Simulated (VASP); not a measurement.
# Nb2SiO2 in VASP: notebook

Runs on Nb2SiO2. Level: PBE. Tasks: single point.

Everything below comes from runs of VASP 6.6.1. Logs are shortened: lines on timing, memory, paths and dates and some standing lists are left out, and cuts for length are marked.

**1. The cell of the first run**

The typed cell holds 5 atoms: a = 3.444 Å, b = 3.444 Å, c = 5.927 Å, α = 106.96°, β = 106.96°, γ = 89.62°.

The cell was built from a structure type or drawn by symmetry, and may not be a known phase.

**2. Single point, PBE**

File INCAR:

```
SYSTEM = Nb2SiO2
PREC     = Accurate       ! precision mode
ENCUT    = 600            ! plane-wave cutoff, eV
EDIFF    = 1E-6           ! SCF threshold, eV
ISMEAR   = 0              ! smearing method
SIGMA    = 0.15           ! smearing width, eV
LREAL    = .False.        ! projectors in reciprocal space
LASPH    = .True.         ! aspherical terms in the spheres
NELM     = 120            ! most SCF steps
ALGO     = Normal         ! electronic algorithm
ISIF     = 2              ! what is computed and relaxed
LWAVE    = .False.        ! write WAVECAR
LCHARG   = .True.         ! write CHGCAR
GGA      = PE             ! functional
LELF     = .True.         ! ELF
LVHAR    = .True.       
NBANDS   = 29             ! bands
GGA_COMPAT= .False.
```

File KPOINTS:

```
regular mesh
0
Gamma
  4 4 2
  0 0 0
```

File POSCAR:

```
Nb2SiO2
1.0
    2.4426420028     -2.4270165344     -0.0439374735
    2.4426420028      2.4270165344     -0.0439374735
   -2.3399493681      0.0000000000      5.4451530557
Nb Si O
2 1 2
Direct
    0.3664377029      0.3664377029      0.7325834438
    0.6335622971      0.6335622971      0.2674165562
    0.0000000000      0.0000000000      0.0000000000
    0.7501772881      0.2498227119      0.5000000000
    0.2498227119      0.7501772881      0.5000000000
```

Potentials or basis: VASP PAW PBE potentials, release 64 (Nb_sv, Si, O).

On the command line:

```
> cat potpaw_PBE.64/Nb_sv/POTCAR potpaw_PBE.64/Si/POTCAR potpaw_PBE.64/O/POTCAR > POTCAR
> mpirun -np 1 vasp_std > vasp.out
```

OUTCAR:

```text
SYSTEM = Nb2SiO2
   PREC = Accurate
   ENCUT = 600
   EDIFF = 1E-6
   ISMEAR = 0
   LREAL = .False.
   LASPH = .True.
   NELM = 120
   ISIF = 2
   GGA = PE

 ion  position               nearest neighbor table
   1  0.366  0.366  0.733-   4 2.13   5 2.13   5 2.13   4 2.13   3 2.82   3 2.82   3 2.84   3 2.84
                             2 2.89
   2  0.634  0.634  0.267-   4 2.13   5 2.13   5 2.13   4 2.13   3 2.82   3 2.82   3 2.84   3 2.84
                             1 2.89
   3  0.000  0.000  0.000-   2 2.82   2 2.82   1 2.82   1 2.82   1 2.84   2 2.84   2 2.84   1 2.84

   4  0.750  0.250  0.500-   1 2.13   2 2.13   1 2.13   2 2.13
   5  0.250  0.750  0.500-   1 2.13   2 2.13   1 2.13   2 2.13

  LATTYP: Found a base centered monoclinic cell.
 ALAT       =     4.8860742751
 B/A-ratio  =     0.9934423415
 C/A-ratio  =     1.2129654788
 COS(beta)  =    -0.4112787342

  Lattice vectors:

 A1 = (   2.4426420028,  -2.4270165344,  -0.0439374735)
 A2 = (   2.4426420028,   2.4270165344,  -0.0439374735)
 A3 = (  -2.3399493681,   0.0000000000,   5.4451530557)

Analysis of symmetry for initial positions (statically):
=====================================================================
 Subroutine PRICEL returns:
 Original cell was already a primitive cell.

 Routine SETGRP: Setting up the symmetry group for a
 base centered monoclinic supercell.

 Subroutine GETGRP returns: Found  4 space group operations
 (whereof  4 operations were pure point group operations)
 out of a pool of  4 trial point group operations.

The static configuration has the point symmetry C_2h.

Analysis of symmetry for dynamics (positions and initial velocities):
=====================================================================
 Subroutine PRICEL returns:
 Original cell was already a primitive cell.

 Routine SETGRP: Setting up the symmetry group for a
 base centered monoclinic supercell.

 Subroutine GETGRP returns: Found  4 space group operations
 (whereof  4 operations were pure point group operations)
 out of a pool of  4 trial point group operations.

The dynamic configuration has the point symmetry C_2h.

 Subroutine INISYM returns: Found  4 space group operations
 (whereof  4 operations are pure point group operations),
 and found     1 'primitive' translations

----------------------------------------------------------------------------------------

                                     Primitive cell

[... 85 lines left out ...]
   EDIFF  = 0.1E-05   stopping-criterion for ELM
   LREAL  =      F    real-space projection
   EDIFFG = 0.1E-04   stopping-criterion for IOM
   NSW    =      0    number of steps for IOM
   IBRION =     -1    ionic relax: 0-MD 1-quasi-New 2-CG
   NFREE  =      0    steps in history (QN), initial steepest desc. (CG)
   ISIF   =      2    stress and relaxation
   ISYM   =      2    0-nonsym 1-usesym 2-fastsym
   POTIM  = 0.5000    time-step for ionic-motion
   TEBEG  =    0.0;   TEEND  =   0.0 temperature during run
   PSTRESS=    0.0 pullay stress
   NELECT =      42.0000    total number of electrons
   NUPDOWN=      -1.0000    fix difference up-down
   EMIN   =  10.00;   EMAX   =-10.00  energy-range for DOS
   EFERMI =   0.00;   METHOD = LEGACY
   ISMEAR =     0;   SIGMA  =   0.15  broadening in eV -4-tet -1-fermi 0-gaus
   EFERMI_NEDOS =   21; number of points for ismear=-14 and -15
   IALGO  =     38    algorithm
   IMIX   =      4    mixing-type and parameters
     AMIX     =   0.40;   BMIX     =  1.00
     AMIX_MAG =   1.60;   BMIX_MAG =  1.00
  volume/ion in A,a.u.               =      12.81        86.46
  Fermi-wavevector in a.u.,A,eV,Ry     =   1.422188  2.687546 27.519406  2.022619
  Thomas-Fermi vector in A             =   2.542918
   LORBIT       =      0    0 simple, 1 ext, 2 COOP (PROOUT), +10 PAW based schemes
   GGA     = PE    functional components
   LHFCALC =     F    Hartree Fock is set to
   AEXX    =    0.0000 exact exchange contribution
   IVDW    =     0    specifies the selected vdW correction
   LEPSILON=     F    determine dielectric tensor
   LRPA    =     F    only Hartree local field effects (RPA)
 non-spin polarized calculation
 Gauss-broadening in eV      SIGMA  =   0.15
  energy-cutoff  :      600.00
  volume of cell :       64.06
 maximum number of plane-waves:      2158
   NGX = 13   NGY = 13   NGZ = 23

 number of electron      42.0000000 magnetization

 Free energy of the ion-electron system (eV)
  ---------------------------------------------------
  ext. energy  EPLUGINS =         0.00000000
  ---------------------------------------------------
  free energy    TOTEN  =       -43.04698974 eV

  energy without entropy =      -43.01491083  energy(sigma->0) =      -43.03095029

 E-fermi :  10.3165     XC(G=0): -12.0991

 val. band max:       10.3046690408   @ k =   0.5000   0.0000   0.5000
 cond. band min:      10.3773972305   @ k =   0.0000   0.0000   0.0000
 fundamental gap:      0.0727281897
 Fermi energy:        10.3164528164

 k-point     1 :       0.0000    0.0000    0.0000
  band No.  band energies     occupation
      1     -45.5761      2.00000
      2     -45.5062      2.00000
      3     -21.8660      2.00000
      4     -21.6279      2.00000
      5     -21.6178      2.00000
      6     -21.6026      2.00000
[... 437 lines left out ...]
     28      14.2734      0.00000
     29      15.0912      0.00000

------------------------ aborting loop because EDIFF is reached ----------------------------------------

  FORCE on cell =-STRESS in cart. coord.  units (eV):
  Direction    XX          YY          ZZ          XY          YZ          ZX
  --------------------------------------------------------------------------------------
  -------------------------------------------------------------------------------------
  Total       -0.1605518     -0.1565759     -0.2496444      0.0000000      0.0000000      0.0058139
  in kB       -4.0153479     -3.9159113     -6.2435246      0.0000000      0.0000000      0.1454032
  external PRESSURE =      -4.7249279 kB  Pullay stress =       0.0000000 kB

 VOLUME and BASIS-vectors are now :
 -----------------------------------------------------------------------------
  energy-cutoff  :      600.00
  volume of cell :       64.06
      direct lattice vectors                 reciprocal lattice vectors
     2.442642003 -2.427016534 -0.043937473     0.206290990 -0.206014254  0.088649569
     2.442642003  2.427016534 -0.043937473     0.206290990  0.206014254  0.088649569
    -2.339949368  0.000000000  5.445153056     0.003329164  0.000000000  0.185080211

 POSITION                                       TOTAL-FORCE (eV/Angst)
 -----------------------------------------------------------------------------------
      0.07594      0.00000      3.95683         0.015072      0.000000     -0.010550
      2.46939      0.00000      1.40045        -0.015072      0.000000      0.010550
      0.00000      0.00000      0.00000         0.000000      0.000000     -0.000000
      1.27267     -1.21437      2.67864         0.000000     -0.022950      0.000000
      1.27267      1.21437      2.67864         0.000000      0.022950      0.000000
 -----------------------------------------------------------------------------------
    total drift:                                0.000000      0.000000     -0.000000

  FREE ENERGIE OF THE ION-ELECTRON SYSTEM (eV)
  ---------------------------------------------------
  free  energy   TOTEN  =       -43.0469897443 eV

  energy  without entropy=      -43.0149108318  energy(sigma->0) =      -43.03095029
```

Wall time 18 s (1 thread of Intel Xeon 6975P-C (Granite Rapids), shared host); peak memory 0.19 GiB.

Results:

```
Free energy            : -43.0470 eV
Pressure               : -0.5 GPa
Largest force          : 0.023 eV/Å
Band gap on the k mesh : zero (bands 21 and 22 overlap by 0.34 eV)
```

Forces in eV/Å, atoms in the order of the input:
```
Nb   0.015  0.000 -0.011
Nb  -0.015  0.000  0.011
Si   0.000  0.000  0.000
O    0.000 -0.023  0.000
O    0.000  0.023  0.000
```

Caveat: the k points lie up to 0.58 Å⁻¹ apart.

**3. Single point, PBE**

This run uses another cell than the first one, of 12.77 Å³/atom.

File INCAR:

```
  PREC = Accurate
  ENCUT = 600
  EDIFF = 1E-6
  ISMEAR = 0
  SIGMA = 0.15
  LREAL = False
  LASPH = True
  NELM = 120
  ALGO = Normal
  ISIF = 2
  LWAVE = False
  LCHARG = False
  GGA = PE
  NBANDS = 29
  GGA_COMPAT = False
```

File KPOINTS:

```
Automatic mesh
0
Gamma
  5 5 5
```

File POSCAR:

```
Nb2SiO2
1.0
   -1.7208950210      1.7208950210      5.3907716889
    1.7208950210     -1.7208950210      5.3907716889
    1.7208950210      1.7208950210     -5.3907716889
Nb Si O
2 1 2
Direct
    0.3664984336      0.3664984336      0.0000000000
    0.6335015664      0.6335015664      0.0000000000
    0.0000000000      0.0000000000      0.0000000000
    0.7500000000      0.2500000000      0.5000000000
    0.2500000000      0.7500000000      0.5000000000
```

Potentials or basis: VASP PAW PBE potentials, release 64 (Nb_sv, Si, O).

On the command line:

```
> cat potpaw_PBE.64/Nb_sv/POTCAR potpaw_PBE.64/Si/POTCAR potpaw_PBE.64/O/POTCAR > POTCAR
> mpirun -np 1 vasp_std > vasp.out
```

Run time: 48 s. Hardware: 1 thread of Intel Xeon 6975P-C (Granite Rapids), shared host; peak memory 0.34 GiB.

It converged, with:

* Free energy: -43.0887 eV
* Pressure: 0.0 GPa
* Band gap on the k mesh: zero (bands 21 and 22 overlap by 0.30 eV)

Stress tensor (GPa, compression positive):
```
 0.19  0.00  0.00
 0.00  0.19  0.00
 0.00  0.00 -0.39
```

Levels at points of the mesh, in eV from the Fermi level:
```tsv
k point	band 19	band 20	band 21	band 22	band 23	band 24
(0.00, 0.00, 0.00)	-0.24	0.07	0.07	0.31	0.45	1.29
```

Caveat: the k points lie up to 0.38 Å⁻¹ apart.

**4. Single point, PBE**

This run uses another cell than the first one, of 13.05 Å³/atom.

INCAR is that of step 3.

File KPOINTS:

```
regular mesh
0
Gamma
  5 5 5
```

File POSCAR:

```
Nb2SiO2
1.0
   -1.3956853967      1.3956853967      8.3749316140
    1.3956853967     -1.3956853967      8.3749316140
    1.3956853967      1.3956853967     -8.3749316140
Nb Si O
2 1 2
Direct
    0.6787269471      0.6787269471      0.0000000000
    0.3212730529      0.3212730529      0.0000000000
    0.0000000000      0.0000000000      0.0000000000
    0.1161435826      0.1161435826      0.0000000000
    0.8838564174      0.8838564174      0.0000000000
```

On the command line:

```
> cat potpaw_PBE.64/Nb_sv/POTCAR potpaw_PBE.64/Si/POTCAR potpaw_PBE.64/O/POTCAR > POTCAR
> mpirun -np 1 vasp_std > vasp.out
```

Run time: 3 min. Hardware: 1 thread of Intel Xeon 6975P-C (Granite Rapids), shared host; peak memory 0.69 GiB.

The run converged. Its results:

- Free energy: -41.6957 eV
- Pressure: -0.4 GPa
- Largest force: 0.032 eV/Å
- Band gap on the k mesh: zero (bands 21 and 22 overlap by 0.15 eV)

Forces on the atoms (eV/Å):
```
Nb   0.000  0.000  0.032
Nb   0.000  0.000 -0.032
Si   0.000  0.000  0.000
O    0.000  0.000  0.022
O    0.000  0.000 -0.022
```

Stress tensor (GPa, compression positive):
```
-0.88  0.00  0.00
 0.00 -0.88  0.00
 0.00  0.00  0.45
```

Levels at points of the mesh, in eV from the Fermi level:
| k point | band 18 | band 19 | band 20 | band 21 | band 22 | band 23 | band 24 | band 25 |
| --- | --- | --- | --- | --- | --- | --- | --- | --- |
| (0.00, 0.00, 0.00) | -3.49 | -2.65 | -1.94 | -0.57 | 1.28 | 2.41 | 2.41 | 2.96 |

Caveat: the k points lie up to 0.46 Å⁻¹ apart.

**5. Summary**

| cell | k mesh | gap on the mesh (eV) | pressure (GPa) | largest force (eV/Å) |
| --- | --- | --- | --- | --- |
| a = 3.444, b = 3.444, c = 5.927 Å, angles 107.0, 107.0, 89.6°, 5 atoms, atomic positions A | 4 × 4 × 2 | none | -0.5 | 0.02 |
| a = 5.915 Å, angles 146.2, 146.2, 48.6°, 5 atoms, atomic positions B | 5 × 5 × 5 | none | 0.0 | - |
| a = 8.604 Å, angles 161.3, 161.3, 26.5°, 5 atoms, atomic positions C | 5 × 5 × 5 | none | -0.4 | 0.03 |

Alike in all rows: task single point; level PBE; potentials or basis VASP PAW PBE potentials, release 64 (Nb_sv, Si, O); no spin polarisation; cutoff (eV) 600; smearing gaussian 0.15 eV.

Caveats: all runs use coarse meshes.

Absolute energies hang on the potentials; compare differences alone.
